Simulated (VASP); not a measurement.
AcAs: single point with PBE

Crystal: AcAs.

```
CELL_PARAMETERS angstrom
0.00000 3.67607 3.67607
3.67607 0.00000 3.67607
3.67607 3.67607 0.00000
ATOMIC_POSITIONS crystal
Ac 0.00000 0.00000 0.00000
As 0.25000 0.25000 0.25000
```

```json
{
 "Program": "VASP 6.6.1",
 "Task": "single point",
 "Functional": "PBE",
 "Potentials or basis": "VASP PAW PBE potentials, release 64 (Ac, As)",
 "Cutoff": "500 eV",
 "k mesh": "4 × 4 × 4",
 "Occupations": "gaussian, width 0.05 eV",
 "Spin": "no spin polarisation",
 "Dipole correction": "no",
 "Further INCAR settings": "ALGO = Normal; EDIFF = 1e-06; NBANDS = 15"
}
```

* Pressure: -3.7 GPa
* Band gap on the k mesh: 1.00 eV (least direct gap 1.54 eV)

Levels at points of the mesh, in eV from the valence-band top:
```
           k point  band 6  band 7  band 8  band 9  band 10  band 11
(0.00, 0.00, 0.00)   -0.89   -0.89   -0.89    1.00     3.04     3.04
(0.50, 0.00, 0.00)   -1.20   -0.59   -0.59    2.80     3.19     3.31
(0.50, 0.50, 0.00)   -1.70   -0.02   -0.02    1.58     2.78     4.02
```

It took 30 s on 1 thread of AMD EPYC 7R43 64-Core Processor (Zen 3) (shared host), peak memory 0.21 GiB.

Caveat: the cell stands under tension; spin-orbit coupling is left out, which moves the levels of the heavy elements. A k mesh can miss the band edges.
